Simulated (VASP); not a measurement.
# ZrTeSe: single point with PBE+D3(BJ)

The system is ZrTeSe, a slab with vacuum.

```
Zr Se Te
1.0
     3.82784    0.00000    0.00000
    -1.91392    3.31500    0.00000
     0.00000    0.00000   32.00000
Zr Se Te
1 1 1
Direct
  0.00000 0.00000 0.50417
  0.33333 0.66667 0.55115
  0.66667 0.33333 0.44469
```

| Property | Result |
| --- | --- |
| Program | VASP 6.6.1 |
| Task | single point |
| Functional | PBE |
| Dispersion | D3(BJ) |
| Potentials or basis | VASP PAW PBE potentials, release 64 (Zr_sv, Se, Te) |
| Cutoff | 400 eV |
| k mesh | 12 × 12 × 1 |
| Occupations | gaussian, width 0.1 eV |
| Spin | no spin polarisation |

* Largest force: 0.018 eV/Å
* Band gap on the k mesh: zero (band 12 reaches -2.36 eV, above the bottom of band 13 at -2.72 eV)
* Dispersion energy per atom: -0.300 eV

Forces on the atoms (eV/Å):
```
Zr   0.000  0.000 -0.003
Se   0.000  0.000  0.018
Te   0.000  0.000 -0.015
```

Levels at points of the mesh, in eV from the Fermi level:
| k point | band 8 | band 9 | band 10 | band 11 | band 12 | band 13 | band 14 | band 15 | band 16 | band 17 |
| --- | --- | --- | --- | --- | --- | --- | --- | --- | --- | --- |
| (0.00, 0.00, 0.00) | -2.70 | -2.70 | -1.69 | 0.36 | 0.36 | 0.73 | 0.73 | 1.13 | 3.85 | 4.01 |
| (0.50, 0.00, 0.00) | -3.67 | -2.92 | -2.74 | -1.86 | -0.93 | -0.01 | 2.22 | 2.56 | 4.08 | 4.11 |

It took 2.2 min on 1 thread of AMD EPYC 9R45 96-Core Processor (Zen 5), on a shared host, peak memory 0.45 GiB.

Caveat: spin-orbit coupling is left out, which moves the levels of the heavy elements.
